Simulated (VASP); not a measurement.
# La2Ta2O (P4/nmm) in VASP: notebook, part 2 of 2

VASP 6.6.1.

## 5. Single point, PBE (23.45 Å³/atom)

This run uses another cell than the first one, of 23.45 Å³/atom.

Contents of INCAR:

```
SYSTEM = La2Ta2O
  PREC = Accurate
  ENCUT = 520
  EDIFF = 1E-6
  ISMEAR = 0
  SIGMA = 0.1
  LREAL = .False.
  LASPH = .True.
  NELM = 80
  ALGO = Normal
  ISIF = 2
  LWAVE = .False.
  LCHARG = .False.
  GGA = PE
  NBANDS = 61
```

Contents of KPOINTS:

```
regular mesh
0
Gamma
  8 8 2
  0 0 0
```

Contents of POSCAR:

```
La2Ta2O
1.0
    3.6862126886      0.0000000000      0.0000000000
    0.0000000000      3.6862126886      0.0000000000
    0.0000000000      0.0000000000     17.2580184171
La Ta O
4 4 2
Direct
    0.0000000000      0.5000000000      0.9209414842
    0.5000000000      0.0000000000      0.0790585158
    0.0000000000      0.5000000000      0.2689029032
    0.5000000000      0.0000000000      0.7310970968
    0.5000000000      0.0000000000      0.3836756312
    0.5000000000      0.0000000000      0.5433927571
    0.0000000000      0.5000000000      0.6163243688
    0.0000000000      0.5000000000      0.4566072429
    0.5000000000      0.5000000000      0.0000000000
    0.0000000000      0.0000000000      0.0000000000
```

Potentials or basis: VASP PAW PBE potentials, release 64 (La, Ta_pv, O).

Launch:

```bash
$ cat potpaw_PBE.64/La/POTCAR potpaw_PBE.64/Ta_pv/POTCAR potpaw_PBE.64/O/POTCAR > POTCAR
$ mpirun -np 1 vasp_std > vasp.out
```

OUTCAR:

```text
SYSTEM = La2Ta2O
   PREC = Accurate
   ENCUT = 520
   EDIFF = 1E-6
   ISMEAR = 0
   LREAL = .False.
   LASPH = .True.
   NELM = 80
   ISIF = 2
   GGA = PE

 ion  position               nearest neighbor table
   1  0.000  0.500  0.921-   9 2.29  10 2.29  10 2.29   9 2.29
   2  0.500  0.000  0.079-   9 2.29  10 2.29   9 2.29  10 2.29
   3  0.000  0.500  0.269-   8 3.24   5 3.27   5 3.27   5 3.27   5 3.27
   4  0.500  0.000  0.731-   6 3.24   7 3.27   7 3.27   7 3.27   7 3.27
   5  0.500  0.000  0.384-   6 2.76   8 2.89   8 2.89   8 2.89   8 2.89   3 3.27   3 3.27   3 3.27
                             3 3.27
   6  0.500  0.000  0.543-   5 2.76   7 2.89   7 2.89   7 2.89   7 2.89   8 3.01   8 3.01   8 3.01
                             8 3.01   4 3.24
[... 1768 lines left out ...]
 -----------------------------------------------------------------------------
  energy-cutoff  :      520.00
  volume of cell :      234.50
      direct lattice vectors                 reciprocal lattice vectors
     3.686212689  0.000000000  0.000000000     0.271281145  0.000000000  0.000000000
     0.000000000  3.686212689  0.000000000     0.000000000  0.271281145  0.000000000
     0.000000000  0.000000000 17.258018417     0.000000000  0.000000000  0.057944080

 POSITION                                       TOTAL-FORCE (eV/Angst)
 -----------------------------------------------------------------------------------
      0.00000      1.84311     15.89363        -0.000000      0.000000      0.042295
      1.84311      0.00000      1.36439         0.000000     -0.000000     -0.042295
      0.00000      1.84311      4.64073        -0.000000      0.000000      0.004502
      1.84311      0.00000     12.61729        -0.000000     -0.000000     -0.004502
      1.84311      0.00000      6.62148         0.000000      0.000000      0.003092
      1.84311      0.00000      9.37788        -0.000000      0.000000      0.003408
      0.00000      1.84311     10.63654        -0.000000      0.000000     -0.003092
      0.00000      1.84311      7.88014        -0.000000     -0.000000     -0.003408
      1.84311      1.84311      0.00000         0.000000      0.000000      0.000000
      0.00000      0.00000      0.00000        -0.000000     -0.000000      0.000000
 -----------------------------------------------------------------------------------
    total drift:                                0.000000      0.000000      0.000000

  FREE ENERGIE OF THE ION-ELECTRON SYSTEM (eV)
  ---------------------------------------------------
  free  energy   TOTEN  =       -84.9099131684 eV

  energy  without entropy=      -84.8551048845  energy(sigma->0) =      -84.88250903
```

OSZICAR:

```text
N       E                     dE             d eps       ncg     rms          rms(c)
DAV:   1     0.148635870645E+04    0.14864E+04   -0.39408E+04  3748   0.236E+03
DAV:   2     0.293760988506E+03   -0.11926E+04   -0.11570E+04  4444   0.525E+02
DAV:   3    -0.146407427075E+02   -0.30840E+03   -0.30160E+03  5676   0.277E+02
[... 11 lines left out ...]
DAV:  15    -0.849098051174E+02   -0.33293E-03   -0.60514E-03  7088   0.367E-01    0.872E-02
DAV:  16    -0.849099674380E+02   -0.16232E-03   -0.15823E-03  6608   0.223E-01    0.554E-02
DAV:  17    -0.849099026847E+02    0.64753E-04   -0.55667E-04  6168   0.166E-01    0.185E-02
DAV:  18    -0.849099144220E+02   -0.11737E-04   -0.62658E-05  6512   0.455E-02    0.791E-03
DAV:  19    -0.849099136487E+02    0.77328E-06   -0.11854E-05  5568   0.196E-02    0.318E-03
DAV:  20    -0.849099131684E+02    0.48031E-06   -0.11378E-06  3128   0.108E-02
   1 F= -.84909913E+02 E0= -.84882509E+02  d E =-.548083E-01
```

stdout:

```text
POSCAR found type information on POSCAR LaTaO
 POSCAR found :  3 types and      10 ions
 scaLAPACK will be used
 LDA part: xc-table for (Slater+PW92), standard interpolation
 POSCAR, INCAR and KPOINTS ok, starting setup
 FFT: planning ... GRIDC
 FFT: planning ... GRID_SOFT
 FFT: planning ... GRID
 WAVECAR not read
 entering main loop
```

Run time: 21 min. Hardware: 1 thread of Intel Xeon 8259CL, shared host; peak memory 0.56 GiB.

What came out:

```yaml
Free_energy: -84.9099 eV
Pressure: 4.8 GPa
Largest_force: 0.042 eV/Å
Band_gap_on_the_k_mesh: zero (bands 50 and 51 overlap by 0.38 eV)
```

Forces on the atoms (eV/Å):
```
La   0.000  0.000  0.042
La   0.000  0.000 -0.042
La   0.000  0.000  0.005
La   0.000  0.000 -0.005
Ta   0.000  0.000  0.003
Ta   0.000  0.000  0.003
Ta   0.000  0.000 -0.003
Ta   0.000  0.000 -0.003
O    0.000  0.000  0.000
O    0.000  0.000  0.000
```

Caveat: the cell stands under pressure; spin-orbit coupling is left out, which moves the levels of the heavy elements.

## 6. The runs side by side

```tsv
task	cell	k mesh	cutoff (eV)	smearing	gap on the mesh (eV)	pressure (GPa)	largest force (eV/Å)
single point	a = 3.772, b = 3.772, c = 18.131 Å, 10 atoms, atomic positions A	5 × 5 × 1	520	gaussian 0.2 eV	none	-0.1	0.07
relaxation of cell and atoms	relaxed from a = 3.650, b = 3.650, c = 15.000 Å, 10 atoms, atomic positions B	5 × 5 × 1	600	gaussian 0.2 eV	none	-0.1	0.03
single point	a = 3.764, b = 3.764, c = 18.186 Å, 10 atoms, atomic positions C	6 × 6 × 2	520	gaussian 0.2 eV	none	0.0	0.05
single point	a = 3.686, b = 3.686, c = 17.258 Å, 10 atoms, atomic positions D	8 × 8 × 2	520	gaussian 0.1 eV	none	4.8	0.04
```

Alike in all rows: level PBE; potentials or basis VASP PAW PBE potentials, release 64 (La, Ta_pv, O); no spin polarisation.

Caveats: some runs use coarse meshes; spin-orbit coupling is left out, which moves the levels of the heavy elements; the volume moved by over 15 % at a fixed basis, so the end points are rough (at least some runs); the cell stands under pressure (at least some runs).

Total energies depend on the potentials used, so only differences within one code and one set of settings carry meaning.
